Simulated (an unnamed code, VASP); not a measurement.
# ZrS: VASP beside the unnamed code

```
Zr S
1.0
     0.10549    2.63718    2.63718
     2.63718    0.10549    2.63718
     2.63718    2.63718    0.10549
Zr S
1 1
Direct
  0.00000 0.00000 0.00000
  0.50000 0.50000 0.50000
```

Alike in both runs: task single point; functional PBEsol; k mesh 16 × 16 × 16; occupations gaussian, width 0.15 eV; no spin polarisation.

|  | VASP | unnamed code |
| --- | --- | --- |
| version | VASP 6.6.1 | unnamed code |
| potentials or method | VASP PAW PBE potentials, release 64 (Zr_sv, S) | scalar-relativistic, plane waves, PAW |
| plane-wave cutoff (eV) | 520 | 420 |
| valence electrons in the cell | 18 | 18 |

|  | VASP | unnamed code | unnamed code less VASP |
| --- | --- | --- | --- |
| gap on the k mesh at the Fermi level (eV) | none | none | - |
| pressure (GPa) | 0.2 | 0.0 | -0.17 |
| traceless stress, the component that is largest in VASP (GPa) | -1.07 | -1.09 | -0.023 |

VASP's potentials were made for PBE, not for PBEsol, and the unnamed code warns of the same on its side. A gap of «none» marks a metal or a gap that the smearing closes.

Cost of the runs:

|  | VASP | unnamed code |
| --- | --- | --- |
| wall time | not given | 25 s |
| run on | 1 core | 1 thread |
| processor | Intel Xeon Platinum 8488C (Sapphire Rapids) | Arm Neoverse N1 |
| launch command | `mpirun -np 1 vasp_std > vasp.out` | `dft run input.yaml --threads 1 --pin off --max-ram 2048MiB --backend cpu --events-out ev --progress --plain --runs-dir out` |

Each run was timed once on a shared host, so it is rough. A time includes anything else that the run computed. The unnamed code was a development build. These times show the scale of the cost.
